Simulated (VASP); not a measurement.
# GaN (F-43m) in VASP: further runs

GaN is run at these levels: PBEsol; tasks: elastic constants, vibrations by perturbation theory.

Program: VASP 6.6.1. These are calculated values, not measurements. Logs are shortened: lines on timing, memory, paths and dates and some standing lists are left out, and cuts for length are marked.

## 1. The cell of the first run

Symmetry: F-43m, No. 216, cubic system. Conventional cell: a = 4.461 Å, b = 4.461 Å, c = 4.461 Å, α = 90.00°, β = 90.00°, γ = 90.00°. Ga (site symmetry -43m) has 4 N at 1.93 Å within 2.6 Å. N (site symmetry -43m) has 4 Ga at 1.93 Å within 2.6 Å.

## 2. Elastic constants, PBEsol

INCAR reads:

```
PREC = Accurate ; ENCUT = 600
EDIFF = 1E-8 ; ISMEAR = 0
SIGMA = 0.01 ; LREAL = F
LASPH = T ; NELM = 80
ALGO = Normal ; ISIF = 3
LWAVE = F ; LCHARG = F
GGA = PS ; NBANDS = 16
IBRION = 6 ; NFREE = 2
POTIM = 0.015 ; NSW = 1
```

KPOINTS reads:

```
Automatic mesh
0
Gamma
  10 10 10
```

POSCAR reads:

```
GaN
1.0
    0.0000000000      2.2302885187      2.2302885187
    2.2302885187      0.0000000000      2.2302885187
    2.2302885187      2.2302885187      0.0000000000
Ga N
1 1
Direct
    0.0000000000      0.0000000000      0.0000000000
    0.7500000000      0.7500000000      0.7500000000
```

Potentials or basis: VASP PAW PBE potentials, release 64 (Ga_d, N).

Launch:

```console
$ cat potpaw_PBE.64/Ga_d/POTCAR potpaw_PBE.64/N/POTCAR > POTCAR
$ mpirun -np 1 vasp_std > vasp.out
```

OUTCAR:

```text
PREC = Accurate
   ENCUT = 600
   EDIFF = 1E-8
   ISMEAR = 0
   LREAL = F
   LASPH = T
   NELM = 80
   ISIF = 3
   GGA = PS
   IBRION = 6
   NFREE = 2
   POTIM = 0.015
   NSW = 1

 ion  position               nearest neighbor table
   1  0.000  0.000  0.000-   2 1.93   2 1.93   2 1.93   2 1.93
   2  0.750  0.750  0.750-   1 1.93   1 1.93   1 1.93   1 1.93

  LATTYP: Found a face centered cubic cell.
 ALAT       =     4.4605770374

  Lattice vectors:

 A1 = (   0.0000000000,   2.2302885187,   2.2302885187)
 A2 = (   2.2302885187,   0.0000000000,   2.2302885187)
 A3 = (   2.2302885187,   2.2302885187,   0.0000000000)

Analysis of symmetry for initial positions (statically):
=====================================================================
 Subroutine PRICEL returns:
 Original cell was already a primitive cell.

 Routine SETGRP: Setting up the symmetry group for a
 face centered cubic supercell.

 Subroutine GETGRP returns: Found 24 space group operations
 (whereof 24 operations were pure point group operations)
 out of a pool of 48 trial point group operations.

The static configuration has the point symmetry T_d .

Analysis of symmetry for dynamics (positions and initial velocities):
=====================================================================
 Subroutine PRICEL returns:
 Original cell was already a primitive cell.

 Routine SETGRP: Setting up the symmetry group for a
 face centered cubic supercell.

 Subroutine GETGRP returns: Found 24 space group operations
 (whereof 24 operations were pure point group operations)
 out of a pool of 48 trial point group operations.

The dynamic configuration has the point symmetry T_d .

 Subroutine INISYM returns: Found 24 space group operations
 (whereof 24 operations are pure point group operations),
 and found     1 'primitive' translations

----------------------------------------------------------------------------------------

                                     Primitive cell

  volume of cell :      22.1877

  direct lattice vectors                    reciprocal lattice vectors
     0.000000000  2.230288519  2.230288519    -0.224186241  0.224186241  0.224186241
     2.230288519  0.000000000  2.230288519     0.224186241 -0.224186241  0.224186241
     2.230288519  2.230288519  0.000000000     0.224186241  0.224186241 -0.224186241

  length of vectors
     3.154104271  3.154104271  3.154104271     0.388301960  0.388301960  0.388301960

  position of ions in fractional coordinates (direct lattice)
     0.000000000  0.000000000  0.000000000
     0.750000000  0.750000000  0.750000000

  ion indices of the primitive-cell ions
   primitive index   ion index
                 1           1
                 2           2

----------------------------------------------------------------------------------------

 KPOINTS: Automatic mesh

Automatic generation of k-mesh.
 Grid dimensions read from file:
 generate k-points for:   10   10   10

 Generating k-lattice:

  Cartesian coordinates                     Fractional coordinates (reciprocal lattice)
    -0.022418624  0.022418624  0.022418624     0.100000000  0.000000000  0.000000000
     0.022418624 -0.022418624  0.022418624     0.000000000  0.100000000  0.000000000
     0.022418624  0.022418624 -0.022418624     0.000000000  0.000000000  0.100000000

  Length of vectors
[... 96 lines left out ...]

 number of electron      18.0000001 magnetization

 Free energy of the ion-electron system (eV)
  ---------------------------------------------------
  ext. energy  EPLUGINS =         0.00000000
  ---------------------------------------------------
  free energy    TOTEN  =       -13.11613063 eV

  energy without entropy =      -13.11613063  energy(sigma->0) =      -13.11613063

------------------------ aborting loop because EDIFF is reached ----------------------------------------

  FORCE on cell =-STRESS in cart. coord.  units (eV):
  Direction    XX          YY          ZZ          XY          YZ          ZX
  --------------------------------------------------------------------------------------
  -------------------------------------------------------------------------------------
  Total        0.6354632      0.6354632      0.6354632      0.0000000     -0.0000000      0.0000000
  in kB       45.8868083     45.8868083     45.8868083      0.0000000     -0.0000000      0.0000000
  external PRESSURE =      45.8868083 kB  Pullay stress =       0.0000000 kB
[... 89 lines left out ...]
  FREE ENERGIE OF THE ION-ELECTRON SYSTEM (eV)
  ---------------------------------------------------
  free  energy   TOTEN  =       -13.1020732352 eV

  energy  without entropy=      -13.1020732352  energy(sigma->0) =      -13.10207324

[... ionic steps 4 to 14 ...]

--------------------------------------- Ionic step       15  -------------------------------------------

 number of electron      18.0000001 magnetization

------------------------ aborting loop because EDIFF is reached ----------------------------------------
[... 67 lines left out ...]
--------------------------------------- Ionic step       17  -------------------------------------------

 number of electron      18.0000001 magnetization

 Free energy of the ion-electron system (eV)
  ---------------------------------------------------
  ext. energy  EPLUGINS =         0.00000000
  ---------------------------------------------------
  free energy    TOTEN  =       -13.11465351 eV

  energy without entropy =      -13.11465351  energy(sigma->0) =      -13.11465351

 E-fermi :   5.6118     XC(G=0): -12.0697

 val. band max:        5.5226606138   @ k =   0.0000   0.0000   0.0000
 cond. band min:       7.3757906539   @ k =   0.0000   0.0000   0.0000
 fundamental gap:      1.8531300401
 Fermi energy:         5.6117729671

 k-point     1 :       0.0000    0.0000    0.0000
  band No.  band energies     occupation
      1     -10.7125      2.00000
      2      -7.9484      2.00000
      3      -7.9420      2.00000
      4      -7.9367      2.00000
      5      -7.5843      2.00000
      6      -7.5842      2.00000
[... 433 lines left out ...]
      3      -7.6973      2.00000
      4      -7.6928      2.00000
      5      -7.5179      2.00000
      6      -6.7055      2.00000
[... 8 lines left out ...]
     15      28.1828      0.00000
     16      28.1945      0.00000

 [... further k-points ...]
[... 5 lines left out ...]
  --------------------------------------------------------------------------------------
  -------------------------------------------------------------------------------------
  Total        0.6356035      0.6404500      0.6404500      0.0000000     -0.1440886      0.0000000
  in kB       45.8969362     46.2469053     46.2469053      0.0000000    -10.4046424      0.0000000
  external PRESSURE =      46.1302490 kB  Pullay stress =       0.0000000 kB
[... 17 lines left out ...]
  FREE ENERGIE OF THE ION-ELECTRON SYSTEM (eV)
  ---------------------------------------------------
  free  energy   TOTEN  =       -13.1146535054 eV

  energy  without entropy=      -13.1146535054  energy(sigma->0) =      -13.11465351

 INTERNAL STRAIN TENSORS FROM STRAINED CELLS
 ============================================

 INTERNAL STRAIN TENSOR FOR ION    1 for displacements in x,y,z  (eV/Angst):
          X           Y           Z          XY          YZ          ZX
  --------------------------------------------------------------------------------
  x    -0.00000    -0.00000    -0.00000     0.00000    -9.60653    -0.00000
  y    -0.00000    -0.00000    -0.00000     0.00000     0.00000    -9.60640
  z    -0.00000    -0.00000     0.00000    -9.60721     0.00000    -0.00000

 INTERNAL STRAIN TENSORS FROM DISPLACED ATOMS
 ============================================

 INTERNAL STRAIN TENSOR FOR ION    1 for displacements in x,y,z  (eV/Angst):
          X           Y           Z          XY          YZ          ZX
  --------------------------------------------------------------------------------
  x     0.00000     0.00000     0.00000     0.00000    -9.60735     0.00000
  y     0.00000     0.00000     0.00000     0.00000     0.00000    -9.60735
  z     0.00000     0.00000     0.00000    -9.60735     0.00000     0.00000

 INTERNAL STRAIN TENSOR FOR ION    2 for displacements in x,y,z  (eV/Angst):
          X           Y           Z          XY          YZ          ZX
  --------------------------------------------------------------------------------
  x     0.00000    -0.00000    -0.00000     0.00000     9.61441     0.00000
  y     0.00000     0.00000     0.00000     0.00000     0.00000     9.61441
  z    -0.00000    -0.00000     0.00000     9.61441     0.00000     0.00000

 Eigenvectors and eigenvalues of the dynamical matrix
 ----------------------------------------------------

   1 f  =   16.587434 THz   104.221922 2PiTHz  553.297245 cm-1    68.600084 meV
             X         Y         Z           dx          dy          dz
      0.000000  0.000000  0.000000     0.000000    0.408978    0.000000
      3.345433  3.345433  3.345433     0.000000   -0.912544    0.000000
[... 21 lines left out ...]
   6 f/i=    0.000781 THz     0.004906 2PiTHz    0.026044 cm-1     0.003229 meV
             X         Y         Z           dx          dy          dz
      0.000000  0.000000  0.000000     0.000000    0.000000    0.912544
      3.345433  3.345433  3.345433     0.000000    0.000000    0.408978

--------------------------------------------------------------------------------------------------------

 ELASTIC MODULI CONTR FROM IONIC RELAXATION (kBar)
 Direction    XX          YY          ZZ          XY          YZ          ZX
 --------------------------------------------------------------------------------
 XX          -0.0000     -0.0000     -0.0000      0.0000      0.0000     -0.0000
 YY          -0.0000     -0.0000     -0.0000      0.0000      0.0000      0.0000
 ZZ          -0.0000     -0.0000     -0.0000      0.0000      0.0000     -0.0000
 XY           0.0000      0.0000      0.0000   -508.0953     -0.0000      0.0000
 YZ           0.0000      0.0000      0.0000     -0.0000   -508.0953     -0.0000
 ZX          -0.0000      0.0000     -0.0000      0.0000     -0.0000   -508.0953
 --------------------------------------------------------------------------------

 TOTAL ELASTIC MODULI (kBar)
 Direction    XX          YY          ZZ          XY          YZ          ZX
 --------------------------------------------------------------------------------
 XX        2834.0590   1625.1889   1625.1889     -0.0000      0.0000      0.0000
 YY        1625.1889   2834.0590   1625.1889      0.0000      0.0000      0.0000
 ZZ        1625.1889   1625.1889   2834.0590      0.0000      0.0000     -0.0000
 XY          -0.0000      0.0000      0.0000   1565.0098     -0.0000      0.0000
 YZ           0.0000      0.0000      0.0000     -0.0000   1565.0098     -0.0000
 ZX           0.0000      0.0000     -0.0000      0.0000     -0.0000   1565.0098
 --------------------------------------------------------------------------------
```

It took 16 min on 1 thread of Intel Xeon Platinum 8488C (Sapphire Rapids), shared host; peak memory 0.35 GiB.

Results:

* Elastic constants C11, C12, C44: 288, 167, 157 GPa
* Voigt bulk modulus: 207 GPa
* Highest phonon frequency at Γ, LO-TO splitting left out: 553 cm⁻¹

Phonon frequencies in cm⁻¹ (negative: imaginary):
| q point | frequencies |
| --- | --- |
| (0.000, 0.000, 0.000) | 0 0 0 553 553 553 |

Elastic tensor in Voigt notation (GPa, in the Cartesian axes of the cell as first typed):
```
288 167 167   0   0   0
167 288 167   0   0   0
167 167 288   0   0   0
  0   0   0 157   0   0
  0   0   0   0 157   0
  0   0   0   0   0 157
```

Clamped-ion elastic tensor (GPa):
```
288 167 167   0   0   0
167 288 167   0   0   0
167 167 288   0   0   0
  0   0   0 207   0   0
  0   0   0   0 207   0
  0   0   0   0   0 207
```

On the elastic constants: the cell is under a pressure of 4.6 GPa, the mean of the first three numbers on the first "in kB" line of OUTCAR. By convention, VASP's IBRION = 6 tables give the curvature of the energy in logarithmic strain, while the moduli and stability follow from the slopes of stress against strain. In a stressed cell the two differ by the pressure in the nine constants of the upper-left block (C11, C12, …, C33). So 4.6 GPa was added to those nine, and the others, such as C44, are unchanged. That makes C11 288 GPa in place of 283, and the Voigt bulk modulus 207 GPa in place of 203. The table in the OUTCAR excerpt is as VASP printed it.

Caveat: the cell is under stress, which shifts elastic constants; the PAW data sets were made with another functional, which shifts forces and pressure a little.

## 3. Vibrations by perturbation theory, PBEsol

This run uses another cell than the first one, of 9.77 Å³/atom.

INCAR reads:

```
PREC = Accurate ; ENCUT = 520
EDIFF = 1E-8 ; ISMEAR = 0
SIGMA = 0.01 ; LREAL = False
LASPH = True ; NELM = 60
ALGO = Normal ; ISIF = 2
LWAVE = False ; LCHARG = True
GGA = PS ; NBANDS = 16
IBRION = 8 ; NSW = 1
LEPSILON = True
```

KPOINTS is that of step 2.

POSCAR reads:

```
GaN
1.0
    0.0000000000      2.1375313708      2.1375313708
    2.1375313708      0.0000000000      2.1375313708
    2.1375313708      2.1375313708      0.0000000000
Ga N
1 1
Direct
    0.0000000000      0.0000000000      0.0000000000
    0.7500000000      0.7500000000      0.7500000000
```

Potentials or basis: VASP PAW PBE potentials, release 64 (Ga_d, N).

Launch:

```console
$ cat potpaw_PBE.64/Ga_d/POTCAR potpaw_PBE.64/N/POTCAR > POTCAR
$ mpirun -np 1 vasp_std > vasp.out
```

OUTCAR:

```text
PREC = Accurate
   ENCUT = 520
   EDIFF = 1E-8
   ISMEAR = 0
   LREAL = False
   LASPH = True
   NELM = 60
   ISIF = 2
   GGA = PS
   IBRION = 8
   NSW = 1
   LEPSILON = True

 ion  position               nearest neighbor table
   1  0.000  0.000  0.000-   2 1.85   2 1.85   2 1.85   2 1.85
   2  0.750  0.750  0.750-   1 1.85   1 1.85   1 1.85   1 1.85

  LATTYP: Found a face centered cubic cell.
 ALAT       =     4.2750627416

  Lattice vectors:

 A1 = (   0.0000000000,   2.1375313708,   2.1375313708)
 A2 = (   2.1375313708,   0.0000000000,   2.1375313708)
 A3 = (   2.1375313708,   2.1375313708,   0.0000000000)

Analysis of symmetry for initial positions (statically):
=====================================================================
 Subroutine PRICEL returns:
 Original cell was already a primitive cell.

 Routine SETGRP: Setting up the symmetry group for a
 face centered cubic supercell.

 Subroutine GETGRP returns: Found 24 space group operations
 (whereof 24 operations were pure point group operations)
 out of a pool of 48 trial point group operations.

The static configuration has the point symmetry T_d .

Analysis of symmetry for dynamics (positions and initial velocities):
=====================================================================
 Subroutine PRICEL returns:
 Original cell was already a primitive cell.

 Routine SETGRP: Setting up the symmetry group for a
 face centered cubic supercell.

 Subroutine GETGRP returns: Found 24 space group operations
[... 714 lines left out ...]
          XX          YY          ZZ          XY          YZ          ZX
  --------------------------------------------------------------------------------
  x    -0.00000    -0.00000     0.00000     0.00000     0.99274     0.00000
  y     0.00000     0.00000    -0.00000    -0.00000     0.00000     0.99274
  z    -0.00000    -0.00000    -0.00000     0.99274    -0.00000     0.00000

 BORN EFFECTIVE CHARGES (including local field effects) (in |e|, cummulative output)
 ---------------------------------------------------------------------------------
 ion    1
    1     2.57189     0.00000     0.00000
    2     0.00000     2.57189     0.00000
    3     0.00000     0.00000     2.57189
 ion    2
    1    -2.57189     0.00000     0.00000
    2     0.00000    -2.57189     0.00000
    3     0.00000     0.00000    -2.57189

 INTERNAL STRAIN TENSOR FOR ION    2 for displacements in x,y,z  (eV/Angst):
          X           Y           Z          XY          YZ          ZX
  --------------------------------------------------------------------------------
  x    -0.00000    -0.00000    -0.00000     0.00000    18.19067     0.00000
  y     0.00000    -0.00000     0.00000     0.00000     0.00000    18.19067
  z    -0.00000    -0.00000    -0.00000    18.19067     0.00000     0.00000

 SECOND DERIVATIVES (NOT SYMMETRIZED)
 ------------------------------------
               1X          1Y          1Z          2X          2Y          2Z
  1X   -18.948670    0.000000    0.000000   18.948670    0.000000    0.000000
  1Y     0.000000  -18.948670    0.000000    0.000000   18.948670    0.000000
  1Z     0.000000    0.000000  -18.948670    0.000000    0.000000   18.948670
  2X    18.919521    0.000000    0.000000  -18.919521    0.000000    0.000000
  2Y     0.000000   18.919521    0.000000    0.000000  -18.919521    0.000000
  2Z     0.000000    0.000000   18.919521    0.000000    0.000000  -18.919521

 Eigenvectors and eigenvalues of the dynamical matrix
 ----------------------------------------------------

   1 f  =   19.916782 THz   125.140835 2PiTHz  664.352351 cm-1    82.369157 meV
             X         Y         Z           dx          dy          dz
      0.000000  0.000000  0.000000     0.000000    0.000000   -0.409198
      3.206297  3.206297  3.206297     0.000000    0.000000    0.912446
[... 21 lines left out ...]
   6 f/i=    0.005724 THz     0.035966 2PiTHz    0.190936 cm-1     0.023673 meV
             X         Y         Z           dx          dy          dz
      0.000000  0.000000  0.000000     0.018612    0.109509    0.905659
      3.206297  3.206297  3.206297     0.008347    0.049111    0.406154

--------------------------------------------------------------------------------------------------------

 MACROSCOPIC STATIC DIELECTRIC TENSOR IONIC CONTRIBUTION
 ------------------------------------------------------
           3.236383     0.000000     0.000000
           0.000000     3.236383     0.000000
           0.000000     0.000000     3.236383
 ------------------------------------------------------

 ELASTIC MODULI CONTR FROM IONIC RELAXATION (kBar)
 Direction    XX          YY          ZZ          XY          YZ          ZX
 --------------------------------------------------------------------------------
 XX          -0.0000      0.0000      0.0000     -0.0000      0.0000      0.0000
 YY           0.0000     -0.0000      0.0000     -0.0000     -0.0000     -0.0000
 ZZ           0.0000      0.0000     -0.0000      0.0000     -0.0000      0.0000
 XY          -0.0000     -0.0000      0.0000  -1378.0227      0.0000      0.0000
 YZ           0.0000     -0.0000     -0.0000      0.0000  -1378.0227      0.0000
 ZX           0.0000     -0.0000      0.0000      0.0000      0.0000  -1378.0227
 --------------------------------------------------------------------------------

 PIEZOELECTRIC TENSOR IONIC CONTR  for field in x, y, z        (C/m^2)
          XX          YY          ZZ          XY          YZ          ZX
  --------------------------------------------------------------------------------
  x     0.00000    -0.00000    -0.00000     0.00000    -1.98715     0.00000
  y     0.00000    -0.00000     0.00000     0.00000     0.00000    -1.98715
  z    -0.00000    -0.00000     0.00000    -1.98715     0.00000     0.00000
```

Run time: 8.1 min. Hardware: 1 thread of Intel Xeon 8259CL, shared host; peak memory 0.26 GiB.

Results:

```
Electronic dielectric tensor (diagonal)                 : 5.27
Born charges (mean of the diagonal)                     : Ga +2.57; N -2.57 e
Highest phonon frequency at Γ, LO-TO splitting left out : 664 cm⁻¹
```

Phonon frequencies in cm⁻¹ (negative: imaginary):
```csv
q point,frequencies
"(0.000, 0.000, 0.000)",0 0 0 664 664 664
```

Electronic dielectric tensor:
```
5.27 0.00 0.00
0.00 5.27 0.00
0.00 0.00 5.27
```

Born effective charge tensors (e):
atom 1, Ga
```
2.57 0.00 0.00
0.00 2.57 0.00
0.00 0.00 2.57
```
atom 2, N
```
-2.57  0.00  0.00
 0.00 -2.57  0.00
 0.00  0.00 -2.57
```

Caveat: the cell stands under pressure or tension, which shifts response properties; the PAW data sets were made with another functional, which shifts forces and pressure a little.
